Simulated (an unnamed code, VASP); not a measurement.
# As5S: VASP beside the unnamed code

```xyz
6
Lattice="6.0490 0.0000 0.0000 -3.0245 5.2386 0.0000 0.0000 0.0000 5.4392" Properties=species:S:1:pos:R:3 pbc="T T T"
As   -1.0118    1.7525    0.0000
As    2.0127    3.4861    0.0000
As    2.0236    0.0000    0.0000
As    3.0245    1.7462    2.7196
As    0.0000    3.4924    2.7196
S     0.0000    0.0000    2.7196
```

Change from the starting cell: species swapped into the Mg5Sn type (P-62m, No. 189).

Alike in both runs: task relaxation of cell and atoms; functional PBE; k mesh 3 × 3 × 4; occupations gaussian, width 0.1 eV; no spin polarisation.

```csv
,VASP,unnamed code
version,VASP 6.6.1,unnamed code
potentials or method,"VASP PAW PBE potentials, release 64 (As, S), cutoff 600 eV","scalar-relativistic, plane waves, PAW"
valence electrons in the cell,31,81
```

VASP gave:

```
gap on the k mesh at the Fermi level, each at its own relaxed structure (eV) : none
relaxed volume (Å³/atom)                                                     : 20.04
relaxed cell length with the largest relative difference (Å)                 : 5.078
```

Q: Which values does the unnamed code return?

A: gap on the k mesh at the Fermi level, each at its own relaxed structure (eV): none; relaxed volume (Å³/atom): 20.35; relaxed cell length with the largest relative difference (Å): 5.110.

A gap of «none» marks a metal or a gap that the smearing closes. VASP's potentials hold 31 valence electrons a cell and the unnamed code's 81, so a difference there can come from the potentials and not from the codes.

The k mesh is coarse, so the values compare programs but aren't converged. Noted on VASP's run: the volume moved by over 15 %.

Cost of the runs:

|  | VASP | unnamed code |
| --- | --- | --- |
| wall time | not given | 141 s |
| run on | 1 core | 1 thread |
| processor | Intel Xeon 6975P-C (Granite Rapids) | AMD EPYC (Zen 3) |
| launch command | `mpirun -np 1 vasp_std > vasp.out` | `dft run input.yaml --threads 1 --pin off --max-ram 2560MiB --backend cpu --events-out ev --progress --plain --runs-dir out` |

Each run was timed once on a host shared with other jobs, which can slow it. The unnamed code's time covers its whole relaxation, of 12 steps. The unnamed code was a development build. These times show the scale of the cost.
